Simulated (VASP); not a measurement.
A run of VASP 6.6.1:

INCAR

```
PREC = Accurate ; ENCUT = 520
EDIFF = 1E-7 ; ISMEAR = -1
SIGMA = 0.05 ; LREAL = False
LASPH = True ; NELM = 60
ALGO = Normal ; ISIF = 2
LWAVE = False ; LCHARG = False
GGA = RP ; NBANDS = 56
```

File KPOINTS:

```
Automatic mesh
0
Gamma
  5 5 5
```

Contents of POSCAR:

```
HfO2
1.0
    5.2023352959      0.0000000000     -0.0172964344
    0.0000000000      5.2413631656      0.0000000000
   -0.8904326796      0.0000000000      5.3282490243
Hf O
4 8
Direct
    0.2748583697      0.4565445659      0.7086431088
    0.7251416303      0.9565445659      0.7913568912
    0.7251416303      0.5434554341      0.2913568912
    0.2748583697      0.0434554341      0.2086431088
    0.0652344746      0.1752337050      0.8521302296
    0.9347655254      0.6752337050      0.6478697704
    0.9347655254      0.8247662950      0.1478697704
    0.0652344746      0.3247662950      0.3521302296
    0.4506346194      0.7431586741      0.9739167071
    0.5493653806      0.2431586741      0.5260832929
    0.5493653806      0.2568413259      0.0260832929
    0.4506346194      0.7568413259      0.4739167071
```

Potentials or basis: VASP PAW PBE potentials, release 64 (Hf_pv, O).

Command:

```sh
$ cat potpaw_PBE.64/Hf_pv/POTCAR potpaw_PBE.64/O/POTCAR > POTCAR
$ mpirun -np 1 vasp_std > vasp.out
```

Hardware: 1 thread of Intel(R) Xeon(R) Platinum 8559C (Emerald Rapids), with other jobs on the host.

**Question.** Estimate the wall time of this run.

**Answer.** It took 4.3 min on 1 thread of Intel(R) Xeon(R) Platinum 8559C (Emerald Rapids) (shared host), peak memory 0.38 GiB. Counts: scf iterations 17, k points 39.
